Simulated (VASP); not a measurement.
# MgSe (P6_3mc) in VASP: single point with PBE

Aim: the single point of MgSe with PBE.

Program: VASP 6.6.1. These are calculated values, not measurements. Logs are shortened: lines on timing, memory, paths and dates and some standing lists are left out, and cuts for length are marked.

**1. The cell of the first run**

It takes space group P6_3mc (No. 186, hexagonal). The conventional cell has a = 4.255 Å, b = 4.255 Å, c = 6.849 Å, α = 90.00°, β = 90.00°, γ = 120.00°. Mg (site symmetry 3m) has 4 Se at 2.59 to 2.60 Å within 3.4 Å. Within 3.4 Å of Se (site symmetry 3m) lie 4 Mg at 2.59 to 2.60 Å.

**2. Single point, PBE**

Contents of INCAR:

```
SYSTEM = MgSe
PREC = Accurate
ENCUT = 600
EDIFF = 1E-6
ISMEAR = 0
SIGMA = 0.15
LREAL = .False.
LASPH = .True.
NELM = 120
ALGO = Normal
ISIF = 2
LWAVE = .False.
LCHARG = .False.
GGA = PE
NBANDS = 16
GGA_COMPAT = .False.
```

Contents of KPOINTS:

```
Automatic mesh
0
Gamma
  4 4 2
  0 0 0
```

Contents of POSCAR:

```
MgSe
1.0
    4.2551992102      0.0000000000      0.0000000000
   -2.1275996051      3.6851106142      0.0000000000
    0.0000000000      0.0000000000      6.8487718353
Mg Se
2 2
Direct
    0.6666666667      0.3333333333      0.4985969311
    0.3333333333      0.6666666667     -0.0014030689
    0.6666666667      0.3333333333      0.8764030689
    0.3333333333      0.6666666667      0.3764030689
```

Potentials or basis: VASP PAW PBE potentials, release 64 (Mg, Se).

Command:

```bash
cat potpaw_PBE.64/Mg/POTCAR potpaw_PBE.64/Se/POTCAR > POTCAR
mpirun -np 1 vasp_std > vasp.out
```

OUTCAR:

```text
SYSTEM = MgSe
   PREC = Accurate
   ENCUT = 600
   EDIFF = 1E-6
   ISMEAR = 0
   LREAL = .False.
   LASPH = .True.
   NELM = 120
   ISIF = 2
   GGA = PE

 ion  position               nearest neighbor table
   1  0.667  0.333  0.499-   3 2.59   4 2.60   4 2.60   4 2.60
   2  0.333  0.667  0.999-   4 2.59   3 2.60   3 2.60   3 2.60
   3  0.667  0.333  0.876-   1 2.59   2 2.60   2 2.60   2 2.60
   4  0.333  0.667  0.376-   2 2.59   1 2.60   1 2.60   1 2.60

  LATTYP: Found a hexagonal cell.
 ALAT       =     4.2551992102
 C/A-ratio  =     1.6095067462

  Lattice vectors:

 A1 = (   4.2551992102,   0.0000000000,   0.0000000000)
 A2 = (  -2.1275996051,   3.6851106142,   0.0000000000)
 A3 = (   0.0000000000,   0.0000000000,   6.8487718353)

Analysis of symmetry for initial positions (statically):
=====================================================================
 Subroutine PRICEL returns:
 Original cell was already a primitive cell.

 Routine SETGRP: Setting up the symmetry group for a
 hexagonal supercell.

 Subroutine GETGRP returns: Found 12 space group operations
 (whereof  6 operations were pure point group operations)
 out of a pool of 24 trial point group operations.

The static configuration has the point symmetry C_3v.
 The point group associated with its full space group is C_6v.

Analysis of symmetry for dynamics (positions and initial velocities):
=====================================================================
 Subroutine PRICEL returns:
 Original cell was already a primitive cell.

 Routine SETGRP: Setting up the symmetry group for a
 hexagonal supercell.

 Subroutine GETGRP returns: Found 12 space group operations
 (whereof  6 operations were pure point group operations)
 out of a pool of 24 trial point group operations.

The dynamic configuration has the point symmetry C_3v.
 The point group associated with its full space group is C_6v.

 Subroutine INISYM returns: Found 12 space group operations
 (whereof  6 operations are pure point group operations),
 and found     1 'primitive' translations

----------------------------------------------------------------------------------------

                                     Primitive cell

  volume of cell :     107.3948

  direct lattice vectors                    reciprocal lattice vectors
     4.255199210  0.000000000  0.000000000     0.235006624  0.135681138  0.000000000
    -2.127599605  3.685110614  0.000000000     0.000000000  0.271362275  0.000000000
     0.000000000  0.000000000  6.848771835     0.000000000  0.000000000  0.146011580

  length of vectors
     4.255199210  4.255199210  6.848771835     0.271362275  0.271362275  0.146011580

  position of ions in fractional coordinates (direct lattice)
     0.666666667  0.333333333  0.498596931
     0.333333333  0.666666667  0.998596931
     0.666666667  0.333333333  0.876403069
     0.333333333  0.666666667  0.376403069

  ion indices of the primitive-cell ions
   primitive index   ion index
                 1           1
                 2           2
                 3           3
                 4           4

----------------------------------------------------------------------------------------

 KPOINTS: Automatic mesh

Automatic generation of k-mesh.
 Grid dimensions read from file:
 generate k-points for:    4    4    2

 Generating k-lattice:

  Cartesian coordinates                     Fractional coordinates (reciprocal lattice)
     0.058751656  0.033920284  0.000000000     0.250000000  0.000000000  0.000000000
     0.000000000  0.067840569  0.000000000     0.000000000  0.250000000  0.000000000
     0.000000000  0.000000000  0.073005790     0.000000000  0.000000000  0.500000000

  Length of vectors
     0.067840569  0.067840569  0.073005790

  Shift w.r.t. Gamma in fractional coordinates (k-lattice)
     0.000000000  0.000000000  0.000000000

 Subroutine IBZKPT returns following result:
 ===========================================

 Found      8 irreducible k-points:

 Following reciprocal coordinates:
            Coordinates               Weight
  0.000000  0.000000  0.000000      1.000000
  0.250000 -0.000000  0.000000      6.000000
  0.500000 -0.000000  0.000000      3.000000
  0.250000  0.250000  0.000000      6.000000
  0.000000  0.000000  0.500000      1.000000
  0.250000 -0.000000  0.500000      6.000000
  0.500000 -0.000000  0.500000      3.000000
  0.250000  0.250000  0.500000      6.000000
   k-points           NKPTS =      8   k-points in BZ     NKDIM =      8   number of bands    NBANDS=     16
   number of dos      NEDOS =    301   number of ions     NIONS =      4
   total plane-waves  NPLWV =  72576
   dimension x,y,z NGX =    36 NGY =   36 NGZ =   56
   dimension x,y,z NGXF=    72 NGYF=   72 NGZF=  112
   ions per type =               2   2
   NGX,Y,Z   is equivalent  to a cutoff of  14.06, 14.06, 13.59 a.u.
   NGXF,Y,Z  is equivalent  to a cutoff of  28.13, 28.13, 27.19 a.u.
 SYSTEM =  MgSe
   PREC   = accura    normal or accurate (medium, high low for compatibility)
   ISTART =      0    job   : 0-new  1-cont  2-samecut
   ICHARG =      2    charge: 1-file 2-atom 10-const
   ISPIN  =      1    spin polarized calculation?
   LNONCOLLINEAR =      F non collinear calculations
   LSORBIT =      F    spin-orbit coupling
   LASPH  =      T    aspherical Exc in radial PAW
   ENCUT  =  600.0 eV  44.10 Ry    6.64 a.u.   8.50  8.50 13.68*2*pi/ulx,y,z
   NELM   =    120;   NELMIN=  2; NELMDL= -5     # of ELM steps
   EDIFF  = 0.1E-05   stopping-criterion for ELM
   LREAL  =      F    real-space projection
   EDIFFG = 0.1E-04   stopping-criterion for IOM
   NSW    =      0    number of steps for IOM
   IBRION =     -1    ionic relax: 0-MD 1-quasi-New 2-CG
   NFREE  =      0    steps in history (QN), initial steepest desc. (CG)
   ISIF   =      2    stress and relaxation
   ISYM   =      2    0-nonsym 1-usesym 2-fastsym
   POTIM  = 0.5000    time-step for ionic-motion
   TEBEG  =    0.0;   TEEND  =   0.0 temperature during run
   PSTRESS=    0.0 pullay stress
   NELECT =      16.0000    total number of electrons
   NUPDOWN=      -1.0000    fix difference up-down
   EMIN   =  10.00;   EMAX   =-10.00  energy-range for DOS
   EFERMI =   0.00;   METHOD = LEGACY
   ISMEAR =     0;   SIGMA  =   0.15  broadening in eV -4-tet -1-fermi 0-gaus
   EFERMI_NEDOS =   21; number of points for ismear=-14 and -15
   IALGO  =     38    algorithm
   IMIX   =      4    mixing-type and parameters
     AMIX     =   0.40;   BMIX     =  1.00
     AMIX_MAG =   1.60;   BMIX_MAG =  1.00
  volume/ion in A,a.u.               =      26.85       181.18
  Fermi-wavevector in a.u.,A,eV,Ry     =   0.867868  1.640033 10.247843  0.753195
  Thomas-Fermi vector in A             =   1.986464
   LORBIT       =      0    0 simple, 1 ext, 2 COOP (PROOUT), +10 PAW based schemes
   GGA     = PE    functional components
   LHFCALC =     F    Hartree Fock is set to
   AEXX    =    0.0000 exact exchange contribution
   IVDW    =     0    specifies the selected vdW correction
   LEPSILON=     F    determine dielectric tensor
   LRPA    =     F    only Hartree local field effects (RPA)
 non-spin polarized calculation
 Gauss-broadening in eV      SIGMA  =   0.15
  energy-cutoff  :      600.00
  volume of cell :      107.39
 maximum number of plane-waves:      3628
 NGX is ok and might be reduce to    36
   NGX = 17   NGY = 17   NGZ = 27

 number of electron      16.0000000 magnetization

 Free energy of the ion-electron system (eV)
  ---------------------------------------------------
  ext. energy  EPLUGINS =         0.00000000
  ---------------------------------------------------
  free energy    TOTEN  =       -15.03873676 eV

  energy without entropy =      -15.03873676  energy(sigma->0) =      -15.03873676

 E-fermi :   1.2701     XC(G=0):  -8.0906

 val. band max:        0.6139644680   @ k =   0.0000   0.0000   0.0000
 cond. band min:       3.1812455060   @ k =   0.0000   0.0000   0.0000
 fundamental gap:      2.5672810380
 Fermi energy:         1.2700657436

 k-point     1 :       0.0000    0.0000    0.0000
  band No.  band energies     occupation
      1     -10.9874      2.00000
      2     -10.4301      2.00000
      3      -2.5699      2.00000
      4       0.1188      2.00000
      5       0.1188      2.00000
      6       0.5546      2.00000
      7       0.5546      2.00000
      8       0.6140      2.00000
      9       3.1812      0.00000
     10       4.4577      0.00000
     11       7.3533      0.00000
     12       7.3533      0.00000
     13       7.9408      0.00000
     14       8.3693      0.00000
     15       8.3693      0.00000
     16       9.2936      0.00000

 k-point     2 :       0.2500   -0.0000    0.0000
  band No.  band energies     occupation
      1     -10.7649      2.00000
      2     -10.3313      2.00000
      3      -2.1589      2.00000
      4      -1.2884      2.00000
      5      -0.9126      2.00000
      6      -0.2712      2.00000
      7       0.3348      2.00000
      8       0.3846      2.00000
      9       4.8415      0.00000
     10       5.3590      0.00000
     11       6.6687      0.00000
     12       7.2412      0.00000
     13       7.8287      0.00000
     14       7.9565      0.00000
     15       8.6059      0.00000
     16       9.1612      0.00000

 k-point     3 :       0.5000   -0.0000    0.0000
  band No.  band energies     occupation
      1     -10.4662      2.00000
      2     -10.2803      2.00000
      3      -2.3560      2.00000
      4      -1.8525      2.00000
      5      -1.2671      2.00000
      6      -0.5701      2.00000
      7      -0.3196      2.00000
      8       0.1959      2.00000
      9       4.7720      0.00000
     10       5.2558      0.00000
     11       5.7310      0.00000
     12       7.4326      0.00000
     13       8.3491      0.00000
     14       8.6109      0.00000
     15       8.9259      0.00000
     16      10.5790      0.00000

 k-point     4 :       0.2500    0.2500    0.0000
  band No.  band energies     occupation
      1     -10.4746      2.00000
      2     -10.2741      2.00000
      3      -1.8627      2.00000
      4      -1.8626      2.00000
      5      -1.2460      2.00000
      6      -1.0855      2.00000
      7      -0.3731      2.00000
      8      -0.2258      2.00000
      9       5.3775      0.00000
     10       6.5245      0.00000
     11       6.7482      0.00000
     12       6.9984      0.00000
     13       7.4544      0.00000
     14       8.4509      0.00000
     15       8.5419      0.00000
     16       9.8675      0.00000

 k-point     5 :       0.0000    0.0000    0.5000
  band No.  band energies     occupation
      1     -10.7272      2.00000
      2     -10.7272      2.00000
      3      -1.3568      2.00000
      4      -1.3568      2.00000
      5       0.3280      2.00000
      6       0.3280      2.00000
      7       0.3280      2.00000
      8       0.3280      2.00000
      9       4.6953      0.00000
     10       4.6953      0.00000
     11       7.5198      0.00000
     12       7.5198      0.00000
     13       7.5479      0.00000
     14       7.5479      0.00000
     15       7.5479      0.00000
     16       7.5479      0.00000

 k-point     6 :       0.2500   -0.0000    0.5000
  band No.  band energies     occupation
      1     -10.5578      2.00000
      2     -10.5578      2.00000
      3      -1.7545      2.00000
      4      -1.7545      2.00000
      5      -0.2883      2.00000
      6      -0.2883      2.00000
      7       0.0299      2.00000
      8       0.0299      2.00000
      9       5.3156      0.00000
     10       5.3156      0.00000
     11       6.6317      0.00000
     12       6.6317      0.00000
     13       8.0350      0.00000
     14       8.0350      0.00000
     15       8.6186      0.00000
     16       8.6186      0.00000

 k-point     7 :       0.5000   -0.0000    0.5000
  band No.  band energies     occupation
      1     -10.3719      2.00000
      2     -10.3719      2.00000
      3      -2.4530      2.00000
      4      -2.4530      2.00000
      5      -0.2252      2.00000
      6      -0.2252      2.00000
      7      -0.2053      2.00000
      8      -0.2053      2.00000
      9       4.6480      0.00000
     10       4.6480      0.00000
     11       6.1713      0.00000
     12       6.1713      0.00000
     13       9.0890      0.00000
     14       9.0890      0.00000
     15       9.3735      0.00000
     16       9.3735      0.00000

 k-point     8 :       0.2500    0.2500    0.5000
  band No.  band energies     occupation
      1     -10.3734      2.00000
      2     -10.3734      2.00000
      3      -2.1957      2.00000
      4      -2.1957      2.00000
      5      -0.9169      2.00000
      6      -0.9169      2.00000
      7      -0.0107      2.00000
      8      -0.0107      2.00000
      9       5.4601      0.00000
     10       5.4601      0.00000
     11       6.8753      0.00000
     12       6.8753      0.00000
     13       7.8186      0.00000
     14       7.8186      0.00000
     15       8.6690      0.00000
     16       8.6690      0.00000

------------------------ aborting loop because EDIFF is reached ----------------------------------------

  FORCE on cell =-STRESS in cart. coord.  units (eV):
  Direction    XX          YY          ZZ          XY          YZ          ZX
  --------------------------------------------------------------------------------------
  -------------------------------------------------------------------------------------
  Total        0.0504757      0.0504757      0.1884830      0.0000000      0.0000000      0.0000000
  in kB        0.7530259      0.7530259      2.8118991      0.0000000      0.0000000      0.0000000
  external PRESSURE =       1.4393170 kB  Pullay stress =       0.0000000 kB

 VOLUME and BASIS-vectors are now :
 -----------------------------------------------------------------------------
  energy-cutoff  :      600.00
  volume of cell :      107.39
      direct lattice vectors                 reciprocal lattice vectors
     4.255199210  0.000000000  0.000000000     0.235006624  0.135681138  0.000000000
    -2.127599605  3.685110614  0.000000000     0.000000000  0.271362275  0.000000000
     0.000000000  0.000000000  6.848771835     0.000000000  0.000000000  0.146011580

 POSITION                                       TOTAL-FORCE (eV/Angst)
 -----------------------------------------------------------------------------------
      2.12760      1.22837      3.41478        -0.000000      0.000000     -0.046833
     -0.00000      2.45674      6.83916        -0.000000      0.000000     -0.046833
      2.12760      1.22837      6.00228         0.000000     -0.000000      0.046833
     -0.00000      2.45674      2.57790        -0.000000      0.000000      0.046833
 -----------------------------------------------------------------------------------
    total drift:                               -0.000000      0.000000     -0.000342

  FREE ENERGIE OF THE ION-ELECTRON SYSTEM (eV)
  ---------------------------------------------------
  free  energy   TOTEN  =       -15.0387367593 eV

  energy  without entropy=      -15.0387367593  energy(sigma->0) =      -15.03873676
```

Wall time 21 s (1 thread of Intel Xeon Platinum 8259CL at 2.50GHz (Skylake/Cascade Lake), shared host); peak memory 0.24 GiB.

What came out:

| Quantity | Value |
| --- | --- |
| Free energy | -15.0387 eV |
| Pressure | 0.1 GPa |
| Largest force | 0.047 eV/Å |
| Band gap on the k mesh | 2.57 eV |

Forces on the atoms (eV/Å):
```
Mg   0.000  0.000 -0.047
Mg   0.000  0.000 -0.047
Se   0.000  0.000  0.047
Se   0.000  0.000  0.047
```

Stress tensor (GPa, compression positive):
```
0.08 0.00 0.00
0.00 0.08 0.00
0.00 0.00 0.28
```

Levels at points of the mesh, in eV from the valence-band top:
```tsv
k point	band 4	band 5	band 6	band 7	band 8	band 9	band 10	band 11	band 12	band 13
(0.00, 0.00, 0.00)	-0.50	-0.50	-0.06	-0.06	0.00	2.57	3.84	6.74	6.74	7.33
(0.50, 0.00, 0.00)	-2.47	-1.88	-1.18	-0.93	-0.42	4.16	4.64	5.12	6.82	7.74
(0.00, 0.00, 0.50)	-1.97	-0.29	-0.29	-0.29	-0.29	4.08	4.08	6.91	6.91	6.93
(0.50, 0.00, 0.50)	-3.07	-0.84	-0.84	-0.82	-0.82	4.03	4.03	5.56	5.56	8.47
```

Caveat: the k points lie up to 0.46 Å⁻¹ apart.
